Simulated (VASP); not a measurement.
A run of VASP 6.6.1:

The input INCAR:

```
SYSTEM = AsP
ALGO = Normal
DIPOL = 0.5 0.5 0.500
EDIFF = 1E-6
ENCUT = 400
GGA = PE
GGA_COMPAT = .False.
IDIPOL = 3
ISIF = 2
ISMEAR = 0
IVDW = 12
LASPH = .True.
LCHARG = .True.
LDIPOL = .True.
LELF = .True.
LREAL = .False.
LVACPOTAV = .True.
LVHAR = .True.
LWAVE = .False.
NBANDS = 12
NELM = 120
NELMDL = -8
PREC = Accurate
SIGMA = 0.02
```

Contents of KPOINTS:

```
k-points
0
Gamma
  9 9 1
  0 0 0
```

File POSCAR:

```
AsP
1.0
    3.6100000000      0.0000000000      0.0000000000
   -1.8050000000      3.1263517076      0.0000000000
    0.0000000000      0.0000000000     28.0000000000
P As
1 1
Direct
    0.3333333333      0.6666666667      0.5101250000
    0.6666666667      0.3333333333      0.4898750000
```

Potentials or basis: VASP PAW PBE potentials, release 64 (P, As).

Command:

```sh
$ cat potpaw_PBE.64/P/POTCAR potpaw_PBE.64/As/POTCAR > POTCAR
$ mpirun -np 1 vasp_std > vasp.out
```

Hardware: 1 thread of Intel(R) Xeon(R) Platinum 8488C (Sapphire Rapids) (shared host).

How long does it take, and how much memory?

Wall time 51 s on 1 thread of Intel(R) Xeon(R) Platinum 8488C (Sapphire Rapids), with other jobs on the host, peak memory 0.32 GiB. Counts: scf iterations 24, k points 12.
